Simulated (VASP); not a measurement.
Here is a VASP 6.6.1 calculation.

File INCAR:

```
SYSTEM = Si2Br
PREC = Accurate
ENCUT = 500
EDIFF = 1E-7
ISMEAR = 0
SIGMA = 0.1
LREAL = .FALSE.
LASPH = .TRUE.
NELM = 120
ALGO = Normal
ISIF = 3
LWAVE = .FALSE.
LCHARG = .FALSE.
GGA = PE
IBRION = 2
NSW = 90
EDIFFG = -0.04
GGA_COMPAT = .FALSE.
NELMIN = 4
```

The input KPOINTS:

```
regular mesh
0
G
  6 6 6
  0 0 0
```

The input POSCAR:

```
Si2Br
1.0
    0.0000000000      3.1811192300      3.1811192300
    3.1811192300      0.0000000000      3.1811192300
    3.1811192300      3.1811192300      0.0000000000
Si Br
2 1
Direct
    0.2500000000      0.2500000000      0.2500000000
    0.7500000000      0.7500000000      0.7500000000
    0.0000000000      0.0000000000      0.0000000000
```

Potentials or basis: VASP PAW PBE potentials, release 64 (Si, Br).

Command:

```bash
$ cat potpaw_PBE.64/Si/POTCAR potpaw_PBE.64/Br/POTCAR > POTCAR
$ mpirun -np 1 vasp_std > vasp.out
```

Q: What does it give for the relaxed cell?

A: a = 4.678 Å, b = 4.678 Å, c = 4.678 Å, α = 60.00°, β = 60.00°, γ = 60.00°.

Q: Predict the relaxed volume.

A: 24.13 Å³/atom.

Step by step:
```tsv
step	energy change (eV)	largest force (eV/Å)	pressure (GPa)	volume (Å³)
1	0.0000	0.0000	5.22	64.38
2	-0.1149	0.0000	0.60	71.13
3	-0.1170	0.0000	-0.05	72.40
```

Caveat: an odd number of electrons without spin polarisation forces a metal; a magnetic or distorted state may lie lower.

The PBE cell relaxation behind this (3 atoms in its input) took 35 s of wall time on one MPI rank of Intel Xeon 8481C. The host was shared, so the time is rough.
